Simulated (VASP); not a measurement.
# Ag in VASP: further runs, part 2 of 3

VASP 6.6.1.

### 4 Single point, r2SCAN (strain -0.050 along x and y, +0.000 along z)

File POSCAR:

```
Ag
1.0
    0.0000000000      1.9409450000      2.0431000000
    1.9409450000      0.0000000000      2.0431000000
    1.9409450000      1.9409450000      0.0000000000
Ag
1
Direct
    0.0000000000      0.0000000000      0.0000000000
```

File INCAR.step1:

```
SYSTEM = Ag
PREC = Accurate
ENCUT = 520
ISMEAR = 0
SIGMA = 0.15
LREAL = .False.
LASPH = .True.
NELM = 100
NBANDS = 12
GGA = PE
ALGO = Normal
EDIFF = 1E-4
LWAVE = .True.
LCHARG = .False.
```

File INCAR.step2:

```
SYSTEM = Ag
PREC = Accurate
ENCUT = 520
EDIFF = 1E-6
ISMEAR = 0
SIGMA = 0.15
LREAL = .False.
LASPH = .True.
NELM = 100
ALGO = Normal
ISIF = 2
LWAVE = .False.
LCHARG = .False.
METAGGA = R2SCAN
LMIXTAU = .True.
NBANDS = 12
ISTART = 1
```

File KPOINTS:

```
Automatic mesh
0
Gamma
  20 20 20
  0 0 0
```

Launch:

```bash
> cat potpaw_PBE.64/Ag/POTCAR > POTCAR
> cp INCAR.step1 INCAR
> mpirun -np 1 vasp_std > vasp.out
> cp INCAR.step2 INCAR
> mpirun -np 1 vasp_std > vasp.out
```

Wall time 4.2 min (1 thread of AMD EPYC 9R45 (Zen 5), shared host); peak memory 0.2 GiB.

The run converged. Its results:

```yaml
Free_energy: -21.2656 eV
Pressure: 17.2 GPa
Band_gap_on_the_k_mesh: zero (an odd number of electrons rules out a gap without spin polarisation)
```

Stress tensor (GPa, compression positive):
```
18.36  0.00  0.00
 0.00 18.36  0.00
 0.00  0.00 14.99
```

Levels at points of the mesh, in eV from the Fermi level:
```tsv
k point	band 2	band 3	band 4	band 5	band 6	band 7	band 8	band 9	band 10	band 11
(0.00, 0.00, 0.00)	-5.85	-5.45	-5.45	-4.56	-4.14	16.87	20.58	21.53	21.53	26.42
(0.50, 0.00, 0.00)	-5.81	-5.45	-3.44	-3.28	-0.67	4.32	15.92	19.29	20.36	24.47
(0.50, 0.50, 0.00)	-7.44	-3.38	-3.13	-3.13	0.96	6.90	12.35	12.35	19.61	19.91
(0.50, 0.00, 0.50)	-7.41	-3.42	-3.25	-2.94	1.94	8.28	11.29	11.44	18.67	19.00
```

Caveat: the cell differs from its parent crystal (strain -0.050 along x and y, +0.000 along z); the cell stands under pressure; the PAW data sets were made with another functional, which shifts forces and pressure a little.

### 5 Single point, r2SCAN (strain -0.025 along x and y, -0.050 along z)

File POSCAR:

```
Ag
1.0
    0.0000000000      1.9920225000      1.9409450000
    1.9920225000      0.0000000000      1.9409450000
    1.9920225000      1.9920225000      0.0000000000
Ag
1
Direct
    0.0000000000      0.0000000000      0.0000000000
```

INCAR.step1: that of step 4 with these lines changed.

```diff
@@ -7,3 +7,3 @@
 LASPH = .True.
-NELM = 100
+NELM = 80
 NBANDS = 12
```

INCAR.step2: that of step 4 with these lines changed.

```diff
@@ -8,3 +8,3 @@
 LASPH = .True.
-NELM = 100
+NELM = 80
 ALGO = Normal
```

File KPOINTS:

```
regular mesh
0
Gamma
  20 20 20
  0 0 0
```

Potentials or basis: VASP PAW PBE potentials, release 64 (Ag).

Launch:

```bash
> cat potpaw_PBE.64/Ag/POTCAR > POTCAR
> cp INCAR.step1 INCAR
> mpirun -np 1 vasp_std > vasp.out
> cp INCAR.step2 INCAR
> mpirun -np 1 vasp_std > vasp.out
```

OUTCAR:

```text
SYSTEM = Ag
   PREC = Accurate
   ENCUT = 520
   EDIFF = 1E-6
   ISMEAR = 0
   LREAL = .False.
   LASPH = .True.
   NELM = 80
   ISIF = 2
   METAGGA = R2SCAN
   ISTART = 1

 ion  position               nearest neighbor table
   1  0.000  0.000  0.000-

  LATTYP: Found a body centered tetragonal cell.
 ALAT       =     2.8171452361
 C/A-ratio  =     1.3779516762

  Lattice vectors:

 A1 = (   0.0000000000,  -1.9920225000,  -1.9409450000)
 A2 = (   0.0000000000,   1.9920225000,  -1.9409450000)
 A3 = (   1.9920225000,   0.0000000000,   1.9409450000)

Analysis of symmetry for initial positions (statically):
=====================================================================
 Subroutine PRICEL returns:
 Original cell was already a primitive cell.

 Routine SETGRP: Setting up the symmetry group for a
 body centered tetragonal supercell.

 Subroutine GETGRP returns: Found 16 space group operations
 (whereof 16 operations were pure point group operations)
 out of a pool of 16 trial point group operations.

The static configuration has the point symmetry D_4h.

Analysis of symmetry for dynamics (positions and initial velocities):
=====================================================================
 Subroutine PRICEL returns:
 Original cell was already a primitive cell.

 Routine SETGRP: Setting up the symmetry group for a
 body centered tetragonal supercell.

 Subroutine GETGRP returns: Found 16 space group operations
 (whereof 16 operations were pure point group operations)
 out of a pool of 16 trial point group operations.

The dynamic configuration has the point symmetry D_4h.

 Subroutine INISYM returns: Found 16 space group operations
 (whereof 16 operations are pure point group operations),
 and found     1 'primitive' translations

----------------------------------------------------------------------------------------

                                     Primitive cell

  volume of cell :      15.4039

  direct lattice vectors                    reciprocal lattice vectors
     0.000000000  1.992022500  1.940945000    -0.251001181  0.251001181  0.257606475
     1.992022500  0.000000000  1.940945000     0.251001181 -0.251001181  0.257606475
     1.992022500  1.992022500  0.000000000     0.251001181  0.251001181 -0.257606475

  length of vectors
     2.781262507  2.781262507  2.817145236     0.438593527  0.438593527  0.438593527

  position of ions in fractional coordinates (direct lattice)
     0.000000000  0.000000000  0.000000000

  ion indices of the primitive-cell ions
   primitive index   ion index
                 1           1

----------------------------------------------------------------------------------------

 KPOINTS: regular mesh

Automatic generation of k-mesh.
 Grid dimensions read from file:
 generate k-points for:   20   20   20

 Generating k-lattice:

  Cartesian coordinates                     Fractional coordinates (reciprocal lattice)
    -0.012550059  0.012550059  0.012880324     0.050000000  0.000000000  0.000000000
     0.012550059 -0.012550059  0.012880324     0.000000000  0.050000000  0.000000000
     0.012550059  0.012550059 -0.012880324     0.000000000  0.000000000  0.050000000

  Length of vectors
     0.021929676  0.021929676  0.021929676

  Shift w.r.t. Gamma in fractional coordinates (k-lattice)
     0.000000000  0.000000000  0.000000000

 Subroutine IBZKPT returns following result:
 ===========================================

 Found    641 irreducible k-points:

 Following reciprocal coordinates:
            Coordinates               Weight
  0.000000  0.000000  0.000000      1.000000
  0.050000  0.000000  0.000000      8.000000
  0.100000  0.000000  0.000000      8.000000
  0.150000 -0.000000  0.000000      8.000000
  0.200000  0.000000  0.000000      8.000000
  0.250000  0.000000  0.000000      8.000000
[... 16 lines left out ...]
 -0.400000  0.050000  0.000000      8.000000
 -0.350000  0.050000  0.000000      8.000000
 [... further k-points ...]
   k-points           NKPTS =    641   k-points in BZ     NKDIM =    641   number of bands    NBANDS=     12
   number of dos      NEDOS =    301   number of ions     NIONS =      1
   total plane-waves  NPLWV =  13824
   dimension x,y,z NGX =    24 NGY =   24 NGZ =   24
   dimension x,y,z NGXF=    48 NGYF=   48 NGZF=   48
   ions per type =               1
   NGX,Y,Z   is equivalent  to a cutoff of  14.35, 14.35, 14.16 a.u.
   NGXF,Y,Z  is equivalent  to a cutoff of  28.69, 28.69, 28.33 a.u.
 SYSTEM =  Ag
   PREC   = accura    normal or accurate (medium, high low for compatibility)
   ISTART =      1    job   : 0-new  1-cont  2-samecut
   ICHARG =      0    charge: 1-file 2-atom 10-const
   ISPIN  =      1    spin polarized calculation?
   LNONCOLLINEAR =      F non collinear calculations
   LSORBIT =      F    spin-orbit coupling
   LASPH  =      T    aspherical Exc in radial PAW
   ENCUT  =  520.0 eV  38.22 Ry    6.18 a.u.   5.17  5.17  5.24*2*pi/ulx,y,z
   NELM   =     80;   NELMIN=  2; NELMDL=  0     # of ELM steps
   EDIFF  = 0.1E-05   stopping-criterion for ELM
   LREAL  =      F    real-space projection
   EDIFFG = 0.1E-04   stopping-criterion for IOM
   NSW    =      0    number of steps for IOM
   IBRION =     -1    ionic relax: 0-MD 1-quasi-New 2-CG
   NFREE  =      0    steps in history (QN), initial steepest desc. (CG)
   ISIF   =      2    stress and relaxation
   ISYM   =      2    0-nonsym 1-usesym 2-fastsym
   POTIM  = 0.5000    time-step for ionic-motion
   TEBEG  =    0.0;   TEEND  =   0.0 temperature during run
   PSTRESS=    0.0 pullay stress
   NELECT =      11.0000    total number of electrons
   NUPDOWN=      -1.0000    fix difference up-down
   EMIN   =  10.00;   EMAX   =-10.00  energy-range for DOS
   EFERMI =   0.00;   METHOD = LEGACY
   ISMEAR =     0;   SIGMA  =   0.15  broadening in eV -4-tet -1-fermi 0-gaus
   EFERMI_NEDOS =   21; number of points for ismear=-14 and -15
   IALGO  =     38    algorithm
   IMIX   =      4    mixing-type and parameters
     AMIX     =   0.40;   BMIX     =  1.00
     AMIX_MAG =   1.60;   BMIX_MAG =  1.00
  volume/ion in A,a.u.               =      15.40       103.95
  Fermi-wavevector in a.u.,A,eV,Ry     =   1.463284  2.765205 29.132778  2.141199
  Thomas-Fermi vector in A             =   2.579397
   LORBIT       =      0    0 simple, 1 ext, 2 COOP (PROOUT), +10 PAW based schemes
   METAGGA = R2SCAN    functional components
   LHFCALC =     F    Hartree Fock is set to
   AEXX    =    0.0000 exact exchange contribution
   IVDW    =     0    specifies the selected vdW correction
   LEPSILON=     F    determine dielectric tensor
   LRPA    =     F    only Hartree local field effects (RPA)
 non-spin polarized calculation
 Gauss-broadening in eV      SIGMA  =   0.15
  energy-cutoff  :      520.00
  volume of cell :       15.40
 maximum number of plane-waves:       436
 NGX is ok and might be reduce to    24
   NGX = 11   NGY = 11   NGZ = 11

 number of electron      10.9999998 magnetization

 Free energy of the ion-electron system (eV)
  ---------------------------------------------------
  ext. energy  EPLUGINS =         0.00000000
  ---------------------------------------------------
  free energy    TOTEN  =       -21.27084084 eV

  energy without entropy =      -21.26859139  energy(sigma->0) =      -21.26971611

 E-fermi :   9.9503     XC(G=0): -13.6934

 val. band max:        9.9384310129   @ k =   0.4500   0.0000   0.3500
 cond. band min:       9.9729452651   @ k =   0.5000   0.2500   0.1000
 fundamental gap:      0.0345142522
 Fermi energy:         9.9503091934

 k-point     1 :       0.0000    0.0000    0.0000
  band No.  band energies     occupation
      1       1.1467      2.00000
      2       4.3117      2.00000
      3       4.3117      2.00000
      4       4.5016      2.00000
      5       5.5236      2.00000
      6       5.7243      2.00000
      7      26.7990      0.00000
      8      31.0018      0.00000
      9      31.0018      0.00000
     10      31.4926      0.00000
     11      36.3768      0.00000
     12      37.9636      0.00000
[... 331 lines left out ...]
 k-point    24 :      -0.3500    0.0500    0.0000
  band No.  band energies     occupation
      1       2.6693      2.00000
      2       4.3893      2.00000
      3       4.5158      2.00000
      4       5.9879      2.00000
      5       6.1854      2.00000
      6       7.2730      2.00000
      7      17.7171      0.00000
      8      26.5739      0.00000
      9      29.5141      0.00000
     10      30.8872      0.00000
     11      34.5787      0.00000
     12      35.1018      0.00000

 [... further k-points ...]

------------------------ aborting loop because EDIFF is reached ----------------------------------------

  FORCE on cell =-STRESS in cart. coord.  units (eV):
  Direction    XX          YY          ZZ          XY          YZ          ZX
  --------------------------------------------------------------------------------------
  -------------------------------------------------------------------------------------
  Total        1.5947093      1.5947093      1.7181360      0.0000000     -0.0000000     -0.0000000
  in kB      165.8671626    165.8671626    178.7048775      0.0000000     -0.0000000     -0.0000000
  external PRESSURE =     170.1464009 kB  Pullay stress =       0.0000000 kB

 VOLUME and BASIS-vectors are now :
 -----------------------------------------------------------------------------
  energy-cutoff  :      520.00
  volume of cell :       15.40
      direct lattice vectors                 reciprocal lattice vectors
     0.000000000  1.992022500  1.940945000    -0.251001181  0.251001181  0.257606475
     1.992022500  0.000000000  1.940945000     0.251001181 -0.251001181  0.257606475
     1.992022500  1.992022500  0.000000000     0.251001181  0.251001181 -0.257606475

 POSITION                                       TOTAL-FORCE (eV/Angst)
 -----------------------------------------------------------------------------------
      0.00000      0.00000      0.00000         0.000000     -0.000000     -0.000000
 -----------------------------------------------------------------------------------
    total drift:                               -0.000000     -0.000000      0.000000

  FREE ENERGIE OF THE ION-ELECTRON SYSTEM (eV)
  ---------------------------------------------------
  free  energy   TOTEN  =       -21.2708408358 eV

  energy  without entropy=      -21.2685913883  energy(sigma->0) =      -21.26971611
```

OUTCAR.step1:

```text
SYSTEM = Ag
   PREC = Accurate
   ENCUT = 520
   ISMEAR = 0
   LREAL = .False.
   LASPH = .True.
   NELM = 80
[... 578 lines left out ...]
 -----------------------------------------------------------------------------------
      0.00000      0.00000      0.00000         0.000000      0.000000      0.000000
 -----------------------------------------------------------------------------------
    total drift:                               -0.000000      0.000000      0.000000

  FREE ENERGIE OF THE ION-ELECTRON SYSTEM (eV)
  ---------------------------------------------------
  free  energy   TOTEN  =        -2.5897071726 eV

  energy  without entropy=       -2.5872337745  energy(sigma->0) =       -2.58847047
```

Run time: 4.9 min. Hardware: 1 thread of AMD EPYC 9R45 (Zen 5), shared host; peak memory 0.21 GiB.

What came out:

```yaml
Free_energy: -21.2708 eV
Pressure: 17.0 GPa
Band_gap_on_the_k_mesh: zero (an odd number of electrons rules out a gap without spin polarisation)
```

Stress tensor (GPa, compression positive):
```
16.59  0.00  0.00
 0.00 16.59  0.00
 0.00  0.00 17.87
```

Levels at points of the mesh, in eV from the Fermi level:
```tsv
k point	band 3	band 4	band 5	band 6	band 7	band 8	band 9	band 10
(0.00, 0.00, 0.00)	-5.64	-5.45	-4.43	-4.23	16.85	21.05	21.05	21.54
(0.50, 0.00, 0.00)	-5.52	-3.39	-3.30	-0.66	4.32	16.05	19.41	20.08
(0.50, 0.50, 0.00)	-3.40	-3.08	-3.08	1.95	8.29	11.34	11.34	18.65
(0.50, 0.00, 0.50)	-3.39	-3.17	-3.02	1.44	7.58	11.81	11.90	19.14
```

Caveat: the cell differs from its parent crystal (strain -0.025 along x and y, -0.050 along z); the cell stands under pressure; the PAW data sets were made with another functional, which shifts forces and pressure a little.

(Part 2 of 3 ends here.)

The gap in the log of VASP goes by the Fermi energy; the results here count the filled bands.